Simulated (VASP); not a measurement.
# LiH (Immm) in VASP: a series of runs, part 2 of 2

VASP 6.6.1.

### Step 3. Single point, r2SCAN (shear xy strain -6.0%)

Input file POSCAR:

```
LiH
1.0
   -0.0597893975      2.0029948923      2.0029948923
    2.0029948923     -0.0597893975      2.0029948923
    1.9432054948      1.9432054948      0.0000000000
Li H
1 1
Direct
    0.0000000000      0.0000000000      0.0000000000
    0.5000000000      0.5000000000      0.5000000000
```

Input file INCAR.step1:

```
PREC = Accurate
ENCUT = 830
ISMEAR = 0
SIGMA = 0.01
LREAL = F
LASPH = T
NELM = 120
NBANDS = 9
GGA = PE
ALGO = Normal
EDIFF = 1E-5
LWAVE = T
LCHARG = F
GGA_COMPAT = F
```

Input file INCAR.step2:

```
PREC = Accurate
ENCUT = 830
EDIFF = 1E-6
ISMEAR = 0
SIGMA = 0.01
LREAL = F
LASPH = T
NELM = 120
ALGO = Normal
ISIF = 2
LWAVE = F
LCHARG = F
METAGGA = R2SCAN
LMIXTAU = T
NBANDS = 9
ISTART = 1
GGA_COMPAT = F
```

Input file KPOINTS:

```
Automatic mesh
0
Gamma
  10 10 10
```

Potentials or basis: VASP PAW PBE potentials, release 64 (Li_sv, H).

Run with:

```
$ cat potpaw_PBE.64/Li_sv/POTCAR potpaw_PBE.64/H/POTCAR > POTCAR
$ cp INCAR.step1 INCAR
$ mpirun -np 1 vasp_std > vasp.out
$ cp INCAR.step2 INCAR
$ mpirun -np 1 vasp_std > vasp.out
```

OUTCAR:

```text
PREC = Accurate
   ENCUT = 830
   EDIFF = 1E-6
   ISMEAR = 0
   LREAL = F
   LASPH = T
   NELM = 120
   ISIF = 2
   METAGGA = R2SCAN
   ISTART = 1

 ion  position               nearest neighbor table
   1  0.000  0.000  0.000-
   2  0.500  0.500  0.500-

  LATTYP: Found a body centered orthorhombic cell.
 ALAT       =     2.7481075652
 B/A-ratio  =     1.0615368757
 C/A-ratio  =     1.4577267045

  Lattice vectors:

 A1 = (   0.0597893975,  -2.0029948923,  -2.0029948923)
 A2 = (  -0.0597893975,   2.0029948923,  -2.0029948923)
 A3 = (   2.0029948923,  -0.0597893975,   2.0029948923)

Analysis of symmetry for initial positions (statically):
=====================================================================
 Subroutine PRICEL returns:
 Original cell was already a primitive cell.

 Routine SETGRP: Setting up the symmetry group for a
 body centered orthorhombic supercell.

 Subroutine GETGRP returns: Found  8 space group operations
 (whereof  8 operations were pure point group operations)
[... 167 lines left out ...]
 cond. band min:       3.3957844537   @ k =   0.5000   0.5000   0.0000
 fundamental gap:      3.5498592604
 Fermi energy:        -0.1114132933

 k-point     1 :       0.0000    0.0000    0.0000
  band No.  band energies     occupation
      1     -45.9042      2.00000
      2      -5.6389      2.00000
      3      17.4030      0.00000
      4      18.2856      0.00000
      5      19.0415      0.00000
      6      20.2199      0.00000
      7      22.6128      0.00000
      8      23.8141      0.00000
      9      24.8196      0.00000
[... 265 lines left out ...]
 k-point    24 :       0.4000    0.3000    0.0000
  band No.  band energies     occupation
      1     -45.8573      2.00000
      2      -2.4795      2.00000
      3       7.0581      0.00000
      4      10.6665      0.00000
      5      13.6800      0.00000
      6      17.1409      0.00000
      7      19.1280      0.00000
      8      31.0483      0.00000
      9      31.9156      0.00000

 [... further k-points ...]

------------------------ aborting loop because EDIFF is reached ----------------------------------------

  FORCE on cell =-STRESS in cart. coord.  units (eV):
  Direction    XX          YY          ZZ          XY          YZ          ZX
  --------------------------------------------------------------------------------------
  -------------------------------------------------------------------------------------
  Total       -0.0038336     -0.0038336     -0.0342920      0.3013004      0.0000000      0.0000000
  in kB       -0.3825063     -0.3825063     -3.4215340     30.0626913      0.0000000      0.0000000
  external PRESSURE =      -1.3955156 kB  Pullay stress =       0.0000000 kB

 VOLUME and BASIS-vectors are now :
 -----------------------------------------------------------------------------
  energy-cutoff  :      830.00
  volume of cell :       16.06
      direct lattice vectors                 reciprocal lattice vectors
    -0.059789398  2.002994892  2.002994892    -0.242390832  0.242390832  0.249626198
     2.002994892 -0.059789398  2.002994892     0.242390832 -0.242390832  0.249626198
     1.943205495  1.943205495  0.000000000     0.257306806  0.257306806 -0.249626198

 POSITION                                       TOTAL-FORCE (eV/Angst)
 -----------------------------------------------------------------------------------
      0.00000      0.00000      0.00000        -0.000000      0.000000     -0.000000
      1.94321      1.94321      2.00299         0.000000     -0.000000      0.000000
 -----------------------------------------------------------------------------------
    total drift:                                0.000000      0.000000      0.000000

  FREE ENERGIE OF THE ION-ELECTRON SYSTEM (eV)
  ---------------------------------------------------
  free  energy   TOTEN  =        -6.8102850901 eV

  energy  without entropy=       -6.8102850901  energy(sigma->0) =       -6.81028509
```

OUTCAR.step1:

```text
PREC = Accurate
   ENCUT = 830
   ISMEAR = 0
   LREAL = F
   LASPH = T
[... 510 lines left out ...]
 -----------------------------------------------------------------------------------
      0.00000      0.00000      0.00000         0.000000      0.000000      0.000000
      1.94321      1.94321      2.00299         0.000000     -0.000000     -0.000000
 -----------------------------------------------------------------------------------
    total drift:                                0.000000      0.000000      0.000000

  FREE ENERGIE OF THE ION-ELECTRON SYSTEM (eV)
  ---------------------------------------------------
  free  energy   TOTEN  =        -6.1182212441 eV

  energy  without entropy=       -6.1182212441  energy(sigma->0) =       -6.11822124
```

OSZICAR.step1:

```text
N       E                     dE             d eps       ncg     rms          rms(c)
DAV:   1    -0.207303573394E+00   -0.20730E+00   -0.19492E+03  3078   0.562E+02
DAV:   2    -0.626766033419E+01   -0.60604E+01   -0.59351E+01  4431   0.679E+01
DAV:   3    -0.636059069618E+01   -0.92930E-01   -0.92865E-01  3654   0.730E+00
DAV:   4    -0.636143383716E+01   -0.84314E-03   -0.84290E-03  4482   0.524E-01
DAV:   5    -0.636143812098E+01   -0.42838E-05   -0.42837E-05  3662   0.244E-02    0.288E+00
DAV:   6    -0.617783580557E+01    0.18360E+00   -0.14950E-01  3458   0.121E+00    0.144E+00
DAV:   7    -0.611645102219E+01    0.61385E-01   -0.19215E-01  3610   0.157E+00    0.218E-01
DAV:   8    -0.611825997524E+01   -0.18090E-02   -0.44384E-03  3671   0.461E-01    0.414E-02
DAV:   9    -0.611822191793E+01    0.38057E-04   -0.14344E-04  4067   0.498E-02    0.731E-03
DAV:  10    -0.611822124413E+01    0.67381E-06   -0.59599E-06  2931   0.180E-02
   1 F= -.61182212E+01 E0= -.61182212E+01  d E =-.729080E-53
```

It took 4.9 min on 1 thread of Intel Xeon 8259CL, shared host; peak memory 0.19 GiB.

What came out:

- Free energy: -6.8103 eV
- Pressure: -0.1 GPa
- Band gap on the k mesh: 3.55 eV (least direct gap 3.57 eV)

Stress tensor (GPa, compression positive):
```
-0.04  3.01  0.00
 3.01 -0.04  0.00
 0.00  0.00 -0.34
```

Levels at points of the mesh, in eV from the valence-band top:
| k point | band 1 | band 2 | band 3 | band 4 | band 5 | band 6 |
| --- | --- | --- | --- | --- | --- | --- |
| (0.00, 0.00, 0.00) | -45.75 | -5.48 | 17.56 | 18.44 | 19.20 | 20.37 |
| (0.50, 0.00, 0.00) | -45.71 | -2.87 | 5.43 | 15.26 | 18.41 | 18.85 |
| (0.50, 0.50, 0.00) | -45.69 | -0.04 | 3.55 | 10.72 | 12.81 | 14.94 |
| (0.00, 0.00, 0.50) | -45.70 | -2.44 | 5.87 | 14.46 | 17.51 | 18.04 |
| (0.50, 0.00, 0.50) | -45.69 | 0.00 | 3.57 | 11.73 | 11.74 | 15.05 |

Caveat: the cell differs from its parent crystal (shear xy strain -6.0%); the PAW data sets were made with another functional, which shifts forces and pressure a little.

### Step 4. Single point, HSE06 (shear xy strain -6.0%)

POSCAR is that of step 3.

Input file INCAR.step1:

```
ALGO = Normal ; EDIFF = 1E-5
ENCUT = 650 ; GGA = PE
GGA_COMPAT = F ; ISIF = 2
ISMEAR = 0 ; LASPH = T
LCHARG = F ; LREAL = F
LWAVE = T ; NBANDS = 9
NELM = 120 ; PREC = Accurate
SIGMA = 0.01
```

Input file INCAR.step2:

```
ALGO = Normal ; EDIFF = 1E-6
ENCUT = 650 ; GGA = PE
GGA_COMPAT = F ; HFSCREEN = 0.2079
ISIF = 2 ; ISMEAR = 0
ISTART = 1 ; LASPH = T
LCHARG = F ; LHFCALC = T
LREAL = F ; LWAVE = F
NBANDS = 9 ; NELM = 120
PREC = Accurate ; PRECFOCK = Normal
SIGMA = 0.01
```

Input file KPOINTS:

```
k-points
0
Gamma
  8 8 8
```

Run with:

```
$ cat potpaw_PBE.64/Li_sv/POTCAR potpaw_PBE.64/H/POTCAR > POTCAR
$ cp INCAR.step1 INCAR
$ mpirun -np 1 vasp_std > vasp.out
$ cp INCAR.step2 INCAR
$ mpirun -np 1 vasp_std > vasp.out
```

Wall time 38 min (1 thread of Intel Xeon 8259CL, shared host); peak memory 0.27 GiB.

It converged, with:

- Free energy: -6.7782 eV
- Pressure: -0.8 GPa
- Band gap on the k mesh: 3.94 eV (least direct gap 3.96 eV)

Stress tensor (GPa, compression positive):
```
-0.69  3.02  0.00
 3.02 -0.69  0.00
 0.00  0.00 -0.95
```

Levels at points of the mesh, in eV from the valence-band top:
| k point | band 1 | band 2 | band 3 | band 4 | band 5 | band 6 | band 7 |
| --- | --- | --- | --- | --- | --- | --- | --- |
| (0.00, 0.00, 0.00) | -47.31 | -6.11 | 17.87 | 18.61 | 19.29 | 20.37 | 23.03 |
| (0.50, 0.00, 0.00) | -47.26 | -3.12 | 5.72 | 15.57 | 18.28 | 18.69 | 20.65 |
| (0.50, 0.50, 0.00) | -47.25 | -0.04 | 3.94 | 11.18 | 13.22 | 15.16 | 19.14 |
| (0.00, 0.00, 0.50) | -47.25 | -2.66 | 6.17 | 14.79 | 17.42 | 17.94 | 19.83 |
| (0.50, 0.00, 0.50) | -47.25 | 0.00 | 3.96 | 12.17 | 12.18 | 15.29 | 18.93 |

Caveat: the cell differs from its parent crystal (shear xy strain -6.0%); the PAW data sets were made with another functional, which shifts forces and pressure a little.

### Step 5. Overview

| level | k mesh | cutoff (eV) | smearing | grid for exact exchange (PRECFOCK) | share of exact exchange | screening parameter | gap on the mesh (eV) | pressure (GPa) |
| --- | --- | --- | --- | --- | --- | --- | --- | --- |
| PBE | 10 × 10 × 10 | 750 | fermi-dirac 0.02 eV | - | - | - | 2.95 | -0.1 |
| r2SCAN | 10 × 10 × 10 | 830 | gaussian 0.01 eV | - | - | - | 3.55 | -0.1 |
| HSE06 | 8 × 8 × 8 | 650 | gaussian 0.01 eV | Normal | 0.25 | 0.2079 1/Å | 3.94 | -0.8 |

Alike in all rows: task single point; potentials or basis VASP PAW PBE potentials, release 64 (Li_sv, H); no spin polarisation; cell as given.

Caveats: the PAW data sets were made with another functional, which shifts forces and pressure a little (at least some runs).

Absolute energies hang on the potentials; compare differences alone.
